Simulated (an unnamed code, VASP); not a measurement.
## Two plane-wave programs on VSe2

```
Se V
1.0
     3.35500    0.00000    0.00000
    -1.67750    2.90552    0.00000
     0.00000    0.00000   42.20200
Se V
4 2
Direct
  0.66667 0.33333 0.34793
  0.33333 0.66667 0.42174
  0.66667 0.33333 0.48822
  0.33333 0.66667 0.56202
  0.00000 0.00000 0.38511
  0.00000 0.00000 0.52484
```

Alike in both runs: functional PBE; dispersion D3(BJ); k mesh 12 × 12 × 1; occupations gaussian, width 0.05 eV; collinear spin.

The unnamed code relaxed the structure, and its values are those at the end. VASP's run is a single point on that final structure, the one shown.

```csv
,VASP,unnamed code
version,VASP 6.6.1,unnamed code
potentials or method,"VASP PAW PBE potentials, release 64 (Se, V_sv)","plane-wave PAW, scalar-relativistic"
plane-wave cutoff (eV),400,420
valence electrons in the cell,50,90
```

|  | VASP | unnamed code | unnamed code less VASP |
| --- | --- | --- | --- |
| rms of the force components (eV/Å) | 0.013 | 0.000 | -0.0126 |
| net moment per atom (μB) | 0.20 | 0.20 | 0.000 |
| size of the moment on the site where the two differ most (μB) | 0.65 | 0.60 | -0.046 |

Site moments also hang on the region over which each program counts them. VASP's potentials hold 50 valence electrons a cell and the unnamed code's 90, so a difference there can come from the potentials and not from the codes. The unnamed code's warnings: slab cell height set, stress scf threshold loose.

How long it took:

- unnamed code: 55 s of wall time on 8 threads of an Intel Xeon at 2.7 GHz, started by `dft run input.yaml --threads 8 --pin off --max-ram 18432MiB --backend cpu --events-out ev --progress --plain --runs-dir out`.

Each run was timed once on a host shared with other jobs, which can slow it. The unnamed code's time covers its whole relaxation, of 6 steps. The unnamed code was a development build.
